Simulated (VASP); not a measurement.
# Zr (P6_3/mmc) in VASP: notebook

Runs on Zr. Level: PBE. Tasks: single point.

Everything below comes from runs of VASP 6.6.1. Logs are shortened: lines on timing, memory, paths and dates and some standing lists are left out, and cuts for length are marked.

**1. The cell of the first run**

It takes space group P6_3/mmc (No. 194, hexagonal). The conventional cell has a = 2.387 Å, b = 2.387 Å, c = 4.265 Å, α = 90.00°, β = 90.00°, γ = 120.00°. Within 3.2 Å of Zr (site symmetry -6m2) lie 12 Zr at 2.39 to 2.54 Å.

**2. Single point, PBE**

INCAR reads:

```
PREC = Accurate
ENCUT = 500
EDIFF = 1E-6
ISMEAR = 1
SIGMA = 0.1
LREAL = F
LASPH = T
NELM = 120
ALGO = Normal
ISIF = 2
LWAVE = F
LCHARG = F
GGA = PE
NBANDS = 19
GGA_COMPAT = F
```

KPOINTS reads:

```
regular mesh
0
Gamma
  15 15 8
```

POSCAR reads:

```
Zr
1.0
    2.3871412565      0.0000000000      0.0000000000
   -1.1935706282      2.0673249705      0.0000000000
    0.0000000000      0.0000000000      4.2647780194
Zr
2
Direct
    0.3333333333      0.6666666667      0.2500000000
    0.6666666667      0.3333333333      0.7500000000
```

Potentials or basis: VASP PAW PBE potentials, release 64 (Zr_sv).

Run with:

```
cat potpaw_PBE.64/Zr_sv/POTCAR > POTCAR
mpirun -np 1 vasp_std > vasp.out
```

OUTCAR:

```text
PREC = Accurate
   ENCUT = 500
   EDIFF = 1E-6
   ISMEAR = 1
   LREAL = F
   LASPH = T
   NELM = 120
   ISIF = 2
   GGA = PE

 ion  position               nearest neighbor table
   1  0.333  0.667  0.250-   2 2.54   2 2.54   2 2.54   2 2.54   2 2.54   2 2.54   2 3.48   2 3.48
                             2 3.48   2 3.48   2 3.48   2 3.48
   2  0.667  0.333  0.750-   1 2.54   1 2.54   1 2.54   1 2.54   1 2.54   1 2.54   1 3.48   1 3.48
                             1 3.48   1 3.48   1 3.48   1 3.48

  LATTYP: Found a hexagonal cell.
 ALAT       =     2.3871412565
 C/A-ratio  =     1.7865629056

  Lattice vectors:

 A1 = (   2.3871412565,   0.0000000000,   0.0000000000)
 A2 = (  -1.1935706282,   2.0673249705,   0.0000000000)
 A3 = (   0.0000000000,   0.0000000000,   4.2647780194)

Analysis of symmetry for initial positions (statically):
=====================================================================
 Subroutine PRICEL returns:
 Original cell was already a primitive cell.

 Routine SETGRP: Setting up the symmetry group for a
 hexagonal supercell.

 Subroutine GETGRP returns: Found 24 space group operations
 (whereof 12 operations were pure point group operations)
 out of a pool of 24 trial point group operations.

The static configuration has the point symmetry D_3d.
 The point group associated with its full space group is D_6h.

Analysis of symmetry for dynamics (positions and initial velocities):
=====================================================================
 Subroutine PRICEL returns:
 Original cell was already a primitive cell.

 Routine SETGRP: Setting up the symmetry group for a
 hexagonal supercell.

 Subroutine GETGRP returns: Found 24 space group operations
 (whereof 12 operations were pure point group operations)
 out of a pool of 24 trial point group operations.

The dynamic configuration has the point symmetry D_3d.
 The point group associated with its full space group is D_6h.

 Subroutine INISYM returns: Found 24 space group operations
 (whereof 12 operations are pure point group operations),
 and found     1 'primitive' translations

----------------------------------------------------------------------------------------

                                     Primitive cell

  volume of cell :      21.0467

  direct lattice vectors                    reciprocal lattice vectors
     2.387141257  0.000000000  0.000000000     0.418911113  0.241858444  0.000000000
    -1.193570628  2.067324971  0.000000000     0.000000000  0.483716887  0.000000000
     0.000000000  0.000000000  4.264778019     0.000000000  0.000000000  0.234478792

  length of vectors
     2.387141257  2.387141256  4.264778019     0.483716887  0.483716887  0.234478792

  position of ions in fractional coordinates (direct lattice)
     0.333333333  0.666666667  0.250000000
     0.666666667  0.333333333  0.750000000

  ion indices of the primitive-cell ions
   primitive index   ion index
                 1           1
                 2           2

----------------------------------------------------------------------------------------

 KPOINTS: regular mesh

Automatic generation of k-mesh.
 Grid dimensions read from file:
 generate k-points for:   15   15    8

 Generating k-lattice:

  Cartesian coordinates                     Fractional coordinates (reciprocal lattice)
     0.027927408  0.016123896  0.000000000     0.066666667  0.000000000  0.000000000
     0.000000000  0.032247792  0.000000000     0.000000000  0.066666667  0.000000000
     0.000000000  0.000000000  0.029309849     0.000000000  0.000000000  0.125000000

  Length of vectors
     0.032247792  0.032247792  0.029309849

  Shift w.r.t. Gamma in fractional coordinates (k-lattice)
     0.000000000  0.000000000  0.000000000

 Subroutine IBZKPT returns following result:
 ===========================================

 Found    135 irreducible k-points:

 Following reciprocal coordinates:
            Coordinates               Weight
  0.000000  0.000000  0.000000      1.000000
  0.066667  0.000000  0.000000      6.000000
  0.133333  0.000000  0.000000      6.000000
  0.200000  0.000000  0.000000      6.000000
  0.266667  0.000000  0.000000      6.000000
  0.333333  0.000000  0.000000      6.000000
[... 16 lines left out ...]
  0.333333  0.200000  0.000000     12.000000
  0.400000  0.200000  0.000000      6.000000
 [... further k-points ...]
   k-points           NKPTS =    135   k-points in BZ     NKDIM =    135   number of bands    NBANDS=     19
   number of dos      NEDOS =    301   number of ions     NIONS =      2
   total plane-waves  NPLWV =  10368
   dimension x,y,z NGX =    18 NGY =   18 NGZ =   32
   dimension x,y,z NGXF=    36 NGYF=   36 NGZF=   64
   ions per type =               2
   NGX,Y,Z   is equivalent  to a cutoff of  12.54, 12.54, 12.47 a.u.
   NGXF,Y,Z  is equivalent  to a cutoff of  25.07, 25.07, 24.95 a.u.
 SYSTEM =  unknown system
   PREC   = accura    normal or accurate (medium, high low for compatibility)
   ISTART =      0    job   : 0-new  1-cont  2-samecut
   ICHARG =      2    charge: 1-file 2-atom 10-const
   ISPIN  =      1    spin polarized calculation?
   LNONCOLLINEAR =      F non collinear calculations
   LSORBIT =      F    spin-orbit coupling
   LASPH  =      T    aspherical Exc in radial PAW
   ENCUT  =  500.0 eV  36.75 Ry    6.06 a.u.   4.35  4.35  7.78*2*pi/ulx,y,z
   NELM   =    120;   NELMIN=  2; NELMDL= -5     # of ELM steps
   EDIFF  = 0.1E-05   stopping-criterion for ELM
   LREAL  =      F    real-space projection
   EDIFFG = 0.1E-04   stopping-criterion for IOM
   NSW    =      0    number of steps for IOM
   IBRION =     -1    ionic relax: 0-MD 1-quasi-New 2-CG
   NFREE  =      0    steps in history (QN), initial steepest desc. (CG)
   ISIF   =      2    stress and relaxation
   ISYM   =      2    0-nonsym 1-usesym 2-fastsym
   POTIM  = 0.5000    time-step for ionic-motion
   TEBEG  =    0.0;   TEEND  =   0.0 temperature during run
   PSTRESS=    0.0 pullay stress
   NELECT =      24.0000    total number of electrons
   NUPDOWN=      -1.0000    fix difference up-down
   EMIN   =  10.00;   EMAX   =-10.00  energy-range for DOS
   EFERMI =   0.00;   METHOD = LEGACY
   ISMEAR =     1;   SIGMA  =   0.10  broadening in eV -4-tet -1-fermi 0-gaus
   EFERMI_NEDOS =   21; number of points for ismear=-14 and -15
   IALGO  =     38    algorithm
   IMIX   =      4    mixing-type and parameters
     AMIX     =   0.40;   BMIX     =  1.00
     AMIX_MAG =   1.60;   BMIX_MAG =  1.00
  volume/ion in A,a.u.               =      10.52        71.01
  Fermi-wavevector in a.u.,A,eV,Ry     =   1.710347  3.232087 39.800928  2.925286
  Thomas-Fermi vector in A             =   2.788663
   LORBIT       =      0    0 simple, 1 ext, 2 COOP (PROOUT), +10 PAW based schemes
   GGA     = PE    functional components
   LHFCALC =     F    Hartree Fock is set to
   AEXX    =    0.0000 exact exchange contribution
   IVDW    =     0    specifies the selected vdW correction
   LEPSILON=     F    determine dielectric tensor
   LRPA    =     F    only Hartree local field effects (RPA)
 non-spin polarized calculation
 Methfessel and Paxton  Order N= 1 SIGMA  =   0.10
  energy-cutoff  :      500.00
  volume of cell :       21.05
 maximum number of plane-waves:       562
 NGX is ok and might be reduce to    18

 number of electron      24.0000000 magnetization

 Free energy of the ion-electron system (eV)
  ---------------------------------------------------
  ext. energy  EPLUGINS =         0.00000000
  ---------------------------------------------------
  free energy    TOTEN  =        -5.20963158 eV

  energy without entropy =       -5.20916799  energy(sigma->0) =       -5.20947705

 E-fermi :  21.1820     XC(G=0): -15.2925

 val. band max:       21.1772505628   @ k =   0.2000   0.0000   0.1250
 cond. band min:      21.1985775172   @ k =   0.3333   0.1333   0.2500
 fundamental gap:      0.0213269544
 Fermi energy:        21.1819520692

 k-point     1 :       0.0000    0.0000    0.0000
  band No.  band energies     occupation
      1     -29.2067      2.00000
      2     -27.4985      2.00000
      3      -9.6640      2.00000
      4      -2.8088      2.00000
      5      -2.2895      2.00000
      6      -2.2895      2.00000
[... 11 lines left out ...]
     18      28.5424      0.00000
     19      30.5941      0.00000

 k-point     2 :       0.0667    0.0000    0.0000
  band No.  band energies     occupation
      1     -29.1250      2.00000
      2     -27.4362      2.00000
      3      -9.5683      2.00000
      4      -2.8163      2.00000
      5      -2.7038      2.00000
      6      -2.4048      2.00000
[... 11 lines left out ...]
     18      27.1350      0.00000
     19      30.9043      0.00000

 k-point     3 :       0.1333    0.0000    0.0000
  band No.  band energies     occupation
      1     -28.8861      2.00000
      2     -27.2574      2.00000
      3      -9.2859      2.00000
      4      -3.7960      2.00000
      5      -3.0150      2.00000
      6      -2.8474      2.00000
[... 11 lines left out ...]
     18      25.7512      0.00000
     19      31.5061      0.00000

 k-point     4 :       0.2000    0.0000    0.0000
  band No.  band energies     occupation
      1     -28.5095      2.00000
      2     -26.9875      2.00000
      3      -8.8320      2.00000
      4      -5.2499      2.00000
      5      -4.3568      2.00000
      6      -3.1089      2.00000
[... 407 lines left out ...]
     18      31.0741      0.00000
     19      35.5465      0.00000

 k-point    23 :       0.3333    0.2000    0.0000
  band No.  band energies     occupation
      1     -26.5531      2.00000
      2     -26.0045      2.00000
      3      -8.8471      2.00000
      4      -8.0429      2.00000
      5      -6.0797      2.00000
      6      -6.0237      2.00000
[... 11 lines left out ...]
     18      30.9983      0.00000
     19      36.0030      0.00000

 k-point    24 :       0.4000    0.2000    0.0000
  band No.  band energies     occupation
      1     -26.3879      2.00000
      2     -25.9984      2.00000
      3      -9.0611      2.00000
      4      -8.1127      2.00000
      5      -6.2502      2.00000
      6      -5.7601      2.00000
[... 11 lines left out ...]
     18      30.6613      0.00000
     19      36.0145      0.00000

 [... further k-points ...]

------------------------ aborting loop because EDIFF is reached ----------------------------------------

  FORCE on cell =-STRESS in cart. coord.  units (eV):
  Direction    XX          YY          ZZ          XY          YZ          ZX
  --------------------------------------------------------------------------------------
  -------------------------------------------------------------------------------------
  Total       36.0484121     36.0484121     35.9688646      0.0000000     -0.0000000      0.0000000
  in kB     2744.1852263   2744.1852261   2738.1296690      0.0000001     -0.0000000      0.0000000
  external PRESSURE =    2742.1667071 kB  Pullay stress =       0.0000000 kB

 VOLUME and BASIS-vectors are now :
 -----------------------------------------------------------------------------
  energy-cutoff  :      500.00
  volume of cell :       21.05
      direct lattice vectors                 reciprocal lattice vectors
     2.387141257  0.000000000  0.000000000     0.418911113  0.241858444  0.000000000
    -1.193570628  2.067324971  0.000000000     0.000000000  0.483716887  0.000000000
     0.000000000  0.000000000  4.264778019     0.000000000  0.000000000  0.234478792

 POSITION                                       TOTAL-FORCE (eV/Angst)
 -----------------------------------------------------------------------------------
     -0.00000      1.37822      1.06619        -0.000000      0.000000      0.000000
      1.19357      0.68911      3.19858         0.000000     -0.000000      0.000000
 -----------------------------------------------------------------------------------
    total drift:                               -0.000000      0.000000     -0.000000

  FREE ENERGIE OF THE ION-ELECTRON SYSTEM (eV)
  ---------------------------------------------------
  free  energy   TOTEN  =        -5.2096315812 eV

  energy  without entropy=       -5.2091679889  energy(sigma->0) =       -5.20947705
```

Run time: 28 s. Hardware: 1 thread of Intel Xeon 8481C, shared host; peak memory 0.16 GiB.

What came out:

```
Free energy            : -5.2096 eV
Pressure               : 274.2 GPa
Band gap on the k mesh : zero (bands 12 and 13 overlap by 1.56 eV)
```

Levels at points of the mesh, in eV from the Fermi level:
```csv
k point,band 10,band 11,band 12,band 13,band 14,band 15
"(0.00, 0.00, 0.00)",-3.82,-1.20,0.64,0.64,1.90,1.90
"(0.00, 0.00, 0.50)",-2.97,0.75,0.75,0.75,0.75,1.66
```

Caveat: the cell stands under pressure.

**3. Single point, PBE (23.39 Å³/atom)**

This run uses another cell than the first one, of 23.39 Å³/atom.

INCAR reads:

```
ALGO = Normal ; EDIFF = 1E-6
ENCUT = 500 ; GGA = PE
GGA_COMPAT = F ; ISIF = 2
ISMEAR = -1 ; LASPH = T
LCHARG = F ; LREAL = F
LWAVE = F ; NBANDS = 19
NELM = 120 ; PREC = Accurate
SIGMA = 0.05
```

KPOINTS reads:

```
k-points
0
Gamma
  15 15 8
```

POSCAR reads:

```
Zr
1.0
    3.2314740221      0.0000000000      0.0000000000
   -1.6157370111      2.7985385948      0.0000000000
    0.0000000000      0.0000000000      5.1717654059
Zr
2
Direct
    0.3333333333      0.6666666667      0.2500000000
    0.6666666667      0.3333333333      0.7500000000
```

Potentials or basis: VASP PAW PBE potentials, release 64 (Zr_sv).

Run with:

```
cat potpaw_PBE.64/Zr_sv/POTCAR > POTCAR
mpirun -np 1 vasp_std > vasp.out
```

Run time: 52 s. Hardware: 1 thread of Intel Xeon 8481C, shared host; peak memory 0.22 GiB.

Results (log left out):

* Free energy: -17.0495 eV
* Pressure: 0.1 GPa
* Band gap on the k mesh: zero (bands 12 and 13 overlap by 1.18 eV)

Levels at points of the mesh, in eV from the Fermi level:
```csv
k point,band 8,band 9,band 10,band 11,band 12,band 13,band 14,band 15,band 16,band 17
"(0.00, 0.00, 0.00)",-26.37,-5.66,-3.03,0.86,0.86,0.96,1.10,1.54,1.54,2.15
"(0.00, 0.00, 0.50)",-26.44,-3.97,-3.97,0.01,0.01,0.77,0.77,0.77,0.77,3.91
```

The gap in the log of VASP goes by the Fermi energy; the results here count the filled bands.